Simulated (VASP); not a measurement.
# WSe2 in VASP: further runs

WSe2 is run at these levels: PBE+D3(BJ); tasks: single point.

Program: VASP 6.6.1. These are calculated values, not measurements. Logs are shortened: lines on timing, memory, paths and dates and some standing lists are left out, and cuts for length are marked.

## Step 1: The cell of the first run

The cell holds a slab with vacuum, 3 atoms: a = 3.244 Å, b = 3.244 Å, c = 32.000 Å, α = 90.00°, β = 90.00°, γ = 120.00°.

## Step 2: Single point, PBE+D3(BJ)

File INCAR:

```
ALGO     = Normal         # electronic algorithm
DIPOL    = 0.5 0.5 0.500
EDIFF    = 1E-6           # SCF threshold, eV
ENCUT    = 400            # plane-wave cutoff, eV
GGA      = PE             # functional
GGA_COMPAT= False        
IDIPOL   = 3            
ISIF     = 2              # what is computed and relaxed
ISMEAR   = 0              # smearing method
IVDW     = 12             # dispersion correction
LASPH    = True           # aspherical terms in the spheres
LCHARG   = True           # write CHGCAR
LDIPOL   = True         
LELF     = True           # ELF
LREAL    = False          # projectors in reciprocal space
LVACPOTAV= True         
LVHAR    = True         
LWAVE    = False          # write WAVECAR
NBANDS   = 20             # bands
NELM     = 120            # most SCF steps
NELMDL   = -8           
PREC     = Accurate       # precision mode
SIGMA    = 0.1            # smearing width, eV
```

File KPOINTS:

```
k-points
0
Gamma
  15 15 1
```

File POSCAR:

```
WSe2
1.0
    3.2440000000      0.0000000000      0.0000000000
   -1.6220000000      2.8093864099      0.0000000000
    0.0000000000      0.0000000000     32.0000000000
W Se
1 2
Direct
    0.0000000000      0.0000000000      0.5000000000
    0.3333333333      0.6666666667      0.5515156250
    0.6666666667      0.3333333333      0.4484843750
```

Potentials or basis: VASP PAW PBE potentials, release 64 (W_sv, Se).

Launch:

```sh
$ cat potpaw_PBE.64/W_sv/POTCAR potpaw_PBE.64/Se/POTCAR > POTCAR
$ mpirun -np 1 vasp_std > vasp.out
```

OUTCAR:

```text
EDIFF = 1E-6
   ENCUT = 400
   GGA = PE
   ISIF = 2
   ISMEAR = 0
   IVDW = 12
   LASPH = True
   LREAL = False
   NELM = 120
   NELMDL = -8
   PREC = Accurate
 IVDW          = 12

 ion  position               nearest neighbor table
   1  0.000  0.000  0.500-   2 2.50   3 2.50   3 2.50   2 2.50   3 2.50   2 2.50
   2  0.333  0.667  0.552-   1 2.50   1 2.50   1 2.50
   3  0.667  0.333  0.448-   1 2.50   1 2.50   1 2.50

  LATTYP: Found a hexagonal cell.
 ALAT       =     3.2440000000
 C/A-ratio  =     9.8643649815

  Lattice vectors:

 A1 = (   3.2440000000,   0.0000000000,   0.0000000000)
 A2 = (  -1.6220000000,   2.8093864099,   0.0000000000)
 A3 = (   0.0000000000,   0.0000000000,  32.0000000000)

Analysis of symmetry for initial positions (statically):
=====================================================================
 Subroutine PRICEL returns:
 Original cell was already a primitive cell.

 Routine SETGRP: Setting up the symmetry group for a
 hexagonal supercell.

 Subroutine GETGRP returns: Found 12 space group operations
 (whereof 12 operations were pure point group operations)
 out of a pool of 24 trial point group operations.

The static configuration has the point symmetry D_3d.

Analysis of symmetry for dynamics (positions and initial velocities):
=====================================================================
 Subroutine PRICEL returns:
 Original cell was already a primitive cell.

 Routine SETGRP: Setting up the symmetry group for a
 hexagonal supercell.

 Subroutine GETGRP returns: Found 12 space group operations
 (whereof 12 operations were pure point group operations)
 out of a pool of 24 trial point group operations.

The dynamic configuration has the point symmetry D_3d.

 Subroutine INISYM returns: Found 12 space group operations
 (whereof 12 operations are pure point group operations),
 and found     1 'primitive' translations

----------------------------------------------------------------------------------------

                                     Primitive cell

  volume of cell :     291.6368

  direct lattice vectors                    reciprocal lattice vectors
     3.244000000  0.000000000  0.000000000     0.308261406  0.177974806  0.000000000
    -1.622000000  2.809386410  0.000000000     0.000000000  0.355949611  0.000000000
     0.000000000  0.000000000 32.000000000     0.000000000  0.000000000  0.031250000

  length of vectors
     3.244000000  3.244000000 32.000000000     0.355949611  0.355949611  0.031250000

  position of ions in fractional coordinates (direct lattice)
     0.000000000  0.000000000  0.500000000
     0.333333333  0.666666667  0.551515625
     0.666666667  0.333333333  0.448484375

  ion indices of the primitive-cell ions
   primitive index   ion index
                 1           1
                 2           2
                 3           3

----------------------------------------------------------------------------------------

 KPOINTS: k-points

Automatic generation of k-mesh.
 Grid dimensions read from file:
 generate k-points for:   15   15    1

 Generating k-lattice:

  Cartesian coordinates                     Fractional coordinates (reciprocal lattice)
     0.020550760  0.011864987  0.000000000     0.066666667  0.000000000  0.000000000
     0.000000000  0.023729974  0.000000000     0.000000000  0.066666667  0.000000000
     0.000000000  0.000000000  0.031250000     0.000000000  0.000000000  1.000000000

  Length of vectors
     0.023729974  0.023729974  0.031250000

  Shift w.r.t. Gamma in fractional coordinates (k-lattice)
     0.000000000  0.000000000  0.000000000

 Subroutine IBZKPT returns following result:
 ===========================================

 Found     27 irreducible k-points:

 Following reciprocal coordinates:
            Coordinates               Weight
  0.000000  0.000000  0.000000      1.000000
  0.066667  0.000000  0.000000      6.000000
  0.133333  0.000000  0.000000      6.000000
  0.200000  0.000000  0.000000      6.000000
  0.266667  0.000000  0.000000      6.000000
  0.333333 -0.000000  0.000000      6.000000
[... 16 lines left out ...]
  0.333333  0.200000  0.000000     12.000000
  0.400000  0.200000  0.000000      6.000000
 [... further k-points ...]
   k-points           NKPTS =     27   k-points in BZ     NKDIM =     27   number of bands    NBANDS=     20
   number of dos      NEDOS =    301   number of ions     NIONS =      3
   total plane-waves  NPLWV = 120960
   dimension x,y,z NGX =    24 NGY =   24 NGZ =  210
   dimension x,y,z NGXF=    48 NGYF=   48 NGZF=  420
   ions per type =               1   2
   NGX,Y,Z   is equivalent  to a cutoff of  12.30, 12.30, 10.91 a.u.
   NGXF,Y,Z  is equivalent  to a cutoff of  24.60, 24.60, 21.82 a.u.
 SYSTEM =  unknown system
   PREC   = accura    normal or accurate (medium, high low for compatibility)
   ISTART =      0    job   : 0-new  1-cont  2-samecut
   ICHARG =      2    charge: 1-file 2-atom 10-const
   ISPIN  =      1    spin polarized calculation?
   LNONCOLLINEAR =      F non collinear calculations
   LSORBIT =      F    spin-orbit coupling
   LASPH  =      T    aspherical Exc in radial PAW
   ENCUT  =  400.0 eV  29.40 Ry    5.42 a.u.   5.29  5.29 52.18*2*pi/ulx,y,z
   NELM   =    120;   NELMIN=  2; NELMDL= -8     # of ELM steps
   EDIFF  = 0.1E-05   stopping-criterion for ELM
   LREAL  =      F    real-space projection
   EDIFFG = 0.1E-04   stopping-criterion for IOM
   NSW    =      0    number of steps for IOM
   IBRION =     -1    ionic relax: 0-MD 1-quasi-New 2-CG
   NFREE  =      0    steps in history (QN), initial steepest desc. (CG)
   ISIF   =      2    stress and relaxation
   ISYM   =      2    0-nonsym 1-usesym 2-fastsym
   POTIM  = 0.5000    time-step for ionic-motion
   TEBEG  =    0.0;   TEEND  =   0.0 temperature during run
   PSTRESS=    0.0 pullay stress
   NELECT =      26.0000    total number of electrons
   NUPDOWN=      -1.0000    fix difference up-down
   EMIN   =  10.00;   EMAX   =-10.00  energy-range for DOS
   EFERMI =   0.00;   METHOD = LEGACY
   ISMEAR =     0;   SIGMA  =   0.10  broadening in eV -4-tet -1-fermi 0-gaus
   EFERMI_NEDOS =   21; number of points for ismear=-14 and -15
   IALGO  =     38    algorithm
   IMIX   =      4    mixing-type and parameters
     AMIX     =   0.40;   BMIX     =  1.00
     AMIX_MAG =   1.60;   BMIX_MAG =  1.00
  volume/ion in A,a.u.               =      97.21       656.02
  Fermi-wavevector in a.u.,A,eV,Ry     =   0.731339  1.382030  7.277160  0.534856
  Thomas-Fermi vector in A             =   1.823531
   LORBIT       =      0    0 simple, 1 ext, 2 COOP (PROOUT), +10 PAW based schemes
   GGA     = PE    functional components
   LHFCALC =     F    Hartree Fock is set to
   AEXX    =    0.0000 exact exchange contribution
   IVDW    =    12    specifies the selected vdW correction
   LEPSILON=     F    determine dielectric tensor
   LRPA    =     F    only Hartree local field effects (RPA)
 non-spin polarized calculation
 Gauss-broadening in eV      SIGMA  =   0.10
  energy-cutoff  :      400.00
  volume of cell :      291.64
 maximum number of plane-waves:      5343
 NGX is ok and might be reduce to    24
   NGX = 11   NGY = 11   NGZ =105

 dipolmoment           0.000000      0.000000      0.000000 electrons x Angstroem

 number of electron      26.0000006 magnetization

 dipolmoment           0.000000      0.000000     -0.000000 electrons x Angstroem

 Free energy of the ion-electron system (eV)
  ---------------------------------------------------
  ext. energy  EPLUGINS =         0.00000000
  ---------------------------------------------------
  free energy    TOTEN  =       -20.67563490 eV

  energy without entropy =      -20.66869983  energy(sigma->0) =      -20.67216736

 E-fermi :  -1.9049     XC(G=0):  -2.5625

 val. band max:       -1.9666697306   @ k =   0.2000   0.2000   0.0000
 cond. band min:      -1.8703918460   @ k =   0.2667   0.2667   0.0000
 fundamental gap:      0.0962778847
 Fermi energy:        -1.9048670346

 k-point     1 :       0.0000    0.0000    0.0000
  band No.  band energies     occupation
      1     -76.7771      2.00000
      2     -40.9977      2.00000
      3     -40.9656      2.00000
      4     -40.9656      2.00000
      5     -17.9147      2.00000
      6     -16.5941      2.00000
[... 12 lines left out ...]
     19       1.8540      0.00000
     20       2.3470      0.00000

 k-point     2 :       0.0667    0.0000    0.0000
  band No.  band energies     occupation
      1     -76.7766      2.00000
      2     -40.9952      2.00000
      3     -40.9778      2.00000
      4     -40.9684      2.00000
      5     -17.8386      2.00000
      6     -16.5645      2.00000
[... 12 lines left out ...]
     19       1.9799      0.00000
     20       2.4364      0.00000

 k-point     3 :       0.1333    0.0000    0.0000
  band No.  band energies     occupation
      1     -76.7750      2.00000
      2     -41.0124      2.00000
      3     -40.9883      2.00000
      4     -40.9765      2.00000
      5     -17.6162      2.00000
      6     -16.4784      2.00000
[... 12 lines left out ...]
     19       2.2731      0.00000
     20       2.6969      0.00000

 k-point     4 :       0.2000    0.0000    0.0000
  band No.  band energies     occupation
      1     -76.7726      2.00000
      2     -41.0630      2.00000
      3     -40.9883      2.00000
      4     -40.9782      2.00000
      5     -17.2671      2.00000
      6     -16.3432      2.00000
[... 429 lines left out ...]
 k-point    23 :       0.3333    0.2000    0.0000
  band No.  band energies     occupation
      1     -76.7635      2.00000
      2     -41.2042      2.00000
      3     -41.0851      2.00000
      4     -40.9389      2.00000
      5     -15.7404      2.00000
      6     -15.4388      2.00000
[... 12 lines left out ...]
     19       4.3142      0.00000
     20       5.1457      0.00000

 k-point    24 :       0.4000    0.2000    0.0000
  band No.  band energies     occupation
      1     -76.7630      2.00000
      2     -41.2097      2.00000
      3     -41.0915      2.00000
      4     -40.9369      2.00000
      5     -15.7003      2.00000
      6     -15.3145      2.00000
[... 12 lines left out ...]
     19       4.0346      0.00000
     20       5.7620      0.00000

 [... further k-points ...]

------------------------ aborting loop because EDIFF is reached ----------------------------------------

 vacuum level on the upper side and lower side of the slab       (xc-potential included)        -0.157        -0.157

 Edisp (eV)   -1.04861

 E8    (eV) :    -0.4988

  FORCE on cell =-STRESS in cart. coord.  units (eV):
  Direction    XX          YY          ZZ          XY          YZ          ZX
  --------------------------------------------------------------------------------------
  -------------------------------------------------------------------------------------
  Total       2.57838     2.57838     5.04061     0.00000     0.00000    -0.00000
  in kB      14.16497    14.16497    27.69183     0.00000     0.00000    -0.00000
  external pressure =       18.67 kB  Pullay stress =        0.00 kB

 VOLUME and BASIS-vectors are now :
 -----------------------------------------------------------------------------
  energy-cutoff  :      400.00
  volume of cell :      291.64
      direct lattice vectors                 reciprocal lattice vectors
     3.244000000  0.000000000  0.000000000     0.308261406  0.177974806  0.000000000
    -1.622000000  2.809386410  0.000000000     0.000000000  0.355949611  0.000000000
     0.000000000  0.000000000 32.000000000     0.000000000  0.000000000  0.031250000

 POSITION                                       TOTAL-FORCE (eV/Angst)
 -----------------------------------------------------------------------------------
      0.00000      0.00000     16.00000         0.000000      0.000000      0.000000
     -0.00000      1.87292     17.64850        -0.000000      0.000000      1.536733
      1.62200      0.93646     14.35150         0.000000      0.000000     -1.536733
 -----------------------------------------------------------------------------------
    total drift:                                0.000000      0.000000     -0.000000

  FREE ENERGIE OF THE ION-ELECTRON SYSTEM (eV)
  ---------------------------------------------------
  free  energy   TOTEN  =       -21.7242463472 eV

  energy  without entropy=      -21.7173112703  energy(sigma->0) =      -21.72077881

 vacuum level on the upper side and lower side of the slab         2.317         2.317
```

Wall time 2.8 min (1 thread of Intel Xeon 8481C, shared host); peak memory 0.39 GiB.

Results:

```yaml
Free_energy: -21.7242 eV
Largest_force: 1.537 eV/Å
Band_gap_on_the_k_mesh: zero (bands 13 and 14 overlap by 0.49 eV)
Dispersion_energy_per_atom: -0.350 eV
Work_function_of_the_upper_face: 4.22 eV
Work_function_of_the_lower_face: 4.22 eV
```

Forces in eV/Å, atoms in the order of the input:
```
W    0.000  0.000  0.000
Se   0.000  0.000  1.537
Se   0.000  0.000 -1.537
```

Levels at points of the mesh, in eV from the Fermi level:
```csv
k point,band 9,band 10,band 11,band 12,band 13,band 14,band 15,band 16,band 17,band 18
"(0.00, 0.00, 0.00)",-3.87,-3.44,-1.33,-0.92,-0.92,0.11,0.11,3.56,3.73,3.73
```

Caveat: spin-orbit coupling is left out, which moves the levels of the heavy elements.

## Step 3: Single point, PBE+D3(BJ)

This run uses another cell than the first one.

File INCAR:

```
SYSTEM = WSe2
ALGO     = Normal         ! electronic algorithm
DIPOL    = 0.5 0.5 0.500
EDIFF    = 1E-6           ! SCF threshold, eV
ENCUT    = 400            ! plane-wave cutoff, eV
GGA      = PE             ! functional
GGA_COMPAT= .FALSE.      
IDIPOL   = 3            
ISIF     = 2              ! what is computed and relaxed
ISMEAR   = 0              ! smearing method
IVDW     = 12             ! dispersion correction
LASPH    = .TRUE.         ! aspherical terms in the spheres
LCHARG   = .FALSE.        ! write CHGCAR
LDIPOL   = .TRUE.       
LREAL    = .FALSE.        ! projectors in reciprocal space
LWAVE    = .FALSE.        ! write WAVECAR
NBANDS   = 20             ! bands
NELM     = 120            ! most SCF steps
NELMDL   = -8           
PREC     = Accurate       ! precision mode
SIGMA    = 0.1            ! smearing width, eV
```

File KPOINTS:

```
k-points
0
G
  15 15 1
  0 0 0
```

File POSCAR:

```
WSe2
1.0
    3.3300000000      0.0000000000      0.0000000000
   -1.6650000000      2.8838645946      0.0000000000
    0.0000000000      0.0000000000     32.0000000000
W Se
1 2
Direct
    0.0000000000      0.0000000000      0.5000000000
    0.3333333333      0.6666666667      0.5515156250
    0.6666666667      0.3333333333      0.4484843750
```

Potentials or basis: VASP PAW PBE potentials, release 64 (W_sv, Se).

Launch:

```sh
$ cat potpaw_PBE.64/W_sv/POTCAR potpaw_PBE.64/Se/POTCAR > POTCAR
$ mpirun -np 1 vasp_std > vasp.out
```

Run time: 7.3 min. Hardware: 1 thread of Intel Xeon (Emerald Rapids), shared host; peak memory 0.4 GiB.

It converged, with:

* Free energy: -21.7932 eV
* Largest force: 0.692 eV/Å
* Band gap on the k mesh: zero (bands 13 and 14 overlap by 0.58 eV)
* Dispersion energy per atom: -0.331 eV

Forces in eV/Å, atoms in the order of the input:
```
W    0.000  0.000  0.000
Se   0.000  0.000  0.692
Se   0.000  0.000 -0.692
```

Levels at points of the mesh, in eV from the Fermi level:
```tsv
k point	band 9	band 10	band 11	band 12	band 13	band 14	band 15	band 16	band 17	band 18
(0.00, 0.00, 0.00)	-3.83	-3.19	-1.07	-0.92	-0.92	-0.11	-0.11	3.47	3.47	3.52
```

Caveat: spin-orbit coupling is left out, which moves the levels of the heavy elements.

The gap in the log of VASP goes by the Fermi energy; the results here count the filled bands.